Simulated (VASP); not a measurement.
Write the native input for VASP 6.6.1 that does the following.

- Task: relaxation of cell and atoms
- Functional: PBE
- Potentials or basis: VASP PAW PBE potentials, release 64 (Al, Nb_sv, Ta_pv)
- Cutoff: 590 eV
- k mesh: 3 × 3 × 3
- Occupations: gaussian, width 0.1 eV
- Spin: no spin polarisation
- Dipole correction: no
- Second try: timeout
- Further INCAR settings: ALGO = Normal; EDIFF = 1e-07; ISYM = 0; IBRION = 2; EDIFFG = -0.04; NSW = 45; ISIF = 3

The structure of Ta3NbAl16 lies in POSCAR:

```
Ta3NbAl16
1.0
   -4.3278021736      5.0456383009     -1.4823241080
   -4.3310653428     -1.4612718521      5.1185845765
    1.3302676416      5.2113132181      5.2809963244
Al Nb Ta
16 1 3
Direct
    0.9977749437      0.9901198758      0.9420235310
    0.5071037115      0.4756060648      0.9493685215
    0.6032619667      0.1030659194      0.1504538401
    0.1027071565      0.6095593524      0.1589594279
    0.6820237168      0.6946363366      0.1514536671
    0.8049585890      0.3120769288      0.3440889905
    0.3071232706      0.8107634846      0.3553846146
    0.3939681902      0.3824466920      0.3438044230
    0.5037673093      0.0043107835      0.5539263564
    0.0112525219      0.5127021472      0.5609176022
    0.8950435827      0.8960948645      0.3547656278
    0.5977493127      0.5847473324      0.5512226621
    0.7165375552      0.1971634997      0.7391294273
    0.2978313044      0.2962505950      0.7405350133
    0.9074508080      0.4151381293      0.9494138793
    0.3994606169      0.9127205245      0.9517650290
    0.7734102394      0.7870613304      0.7555863622
    0.1869469956      0.2062049805      0.1363381436
    0.1003035494      0.1019550295      0.5361181178
    0.2271999430      0.6937666796      0.7615377614
```

These files were run (other wordings do the same):

INCAR

```
ALGO     = Normal         # electronic algorithm
EDIFF    = 1E-7           # SCF threshold, eV
EDIFFG   = -0.04          # ionic threshold
ENCUT    = 590            # plane-wave cutoff, eV
GGA      = PE             # functional
GGA_COMPAT= F            
IBRION   = 2              # ionic algorithm
ISIF     = 3              # what is computed and relaxed
ISMEAR   = 0              # smearing method
ISYM     = 0            
KPAR     = 8            
LASPH    = T              # aspherical terms in the spheres
LCHARG   = F              # write CHGCAR
LREAL    = F              # projectors in reciprocal space
LWAVE    = F              # write WAVECAR
NELM     = 120            # most SCF steps
NELMIN   = 4            
NSW      = 45             # ionic steps
PREC     = Accurate       # precision mode
SIGMA    = 0.1            # smearing width, eV
```

KPOINTS

```
k-points
0
Gamma
  3 3 3
```

Potentials or basis: VASP PAW PBE potentials, release 64 (Al, Nb_sv, Ta_pv).

Launch:

```sh
$ cat potpaw_PBE.64/Al/POTCAR potpaw_PBE.64/Nb_sv/POTCAR potpaw_PBE.64/Ta_pv/POTCAR > POTCAR
$ mpirun -np 8 vasp_std > vasp.out
```

Results of the run:

```json
{"Relaxed volume": "16.46 Å³/atom", "Relaxed cell": "a = 6.753 Å, b = 6.883 Å, c = 7.536 Å, α = 75.12°, β = 76.58°, γ = 86.70°", "Space group after relaxing (to 0.1 Å)": "P1 (No. 1)", "Energy gained by relaxing": "3.9 meV/atom", "Ionic steps": "10", "Pressure after relaxing": "0.0 GPa", "Largest force after relaxing": "0.035 eV/Å", "Band gap on the k mesh": "zero (bands 47 and 48 overlap by 0.28 eV)"}
```

Caveat: spin-orbit coupling is left out, which moves the levels of the heavy elements.

Run time: 16 min on 8 MPI ranks on AMD EPYC 7R13 Processor (Zen 3) (shared host), peak memory 0.62 GiB a rank.
